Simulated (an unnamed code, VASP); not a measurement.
**BaZnPF in VASP and in the unnamed code**

```
Ba Zn P F
1.0
     4.21014    0.00000    0.00000
     0.00000    4.21014    0.00000
     0.00000    0.00000    9.57984
Ba Zn P F
2 2 2 2
Direct
  0.25000 0.25000 0.33177
  0.75000 0.75000 0.66823
  0.25000 0.75000 0.00000
  0.75000 0.25000 0.00000
  0.75000 0.75000 0.14910
  0.25000 0.25000 0.85090
  0.25000 0.75000 0.50000
  0.75000 0.25000 0.50000
```

Alike in both runs: task single point; functional PBE; k mesh 8 × 8 × 4; no spin polarisation.

```csv
,VASP,unnamed code
version,VASP 6.6.1,unnamed code
potentials or method,"VASP PAW PBE potentials, release 64 (Ba_sv, Zn, P, F_h)",PAW plane waves
plane-wave cutoff (eV),1350,420
occupations,"fermi-dirac, width 0.1 eV",fermi-dirac
valence electrons in the cell,68,68
```

```csv
,VASP,unnamed code,unnamed code less VASP
pressure (GPa),-0.7,-1.4,-0.65
"traceless stress, the component that is largest in VASP (GPa)",0.16,0.13,-0.030
rms of the force components (eV/Å),0.055,0.044,-0.0116
```

Atom by atom the forces differ by 0.037 eV/Å (rms over components).

Spin-orbit coupling is off throughout.
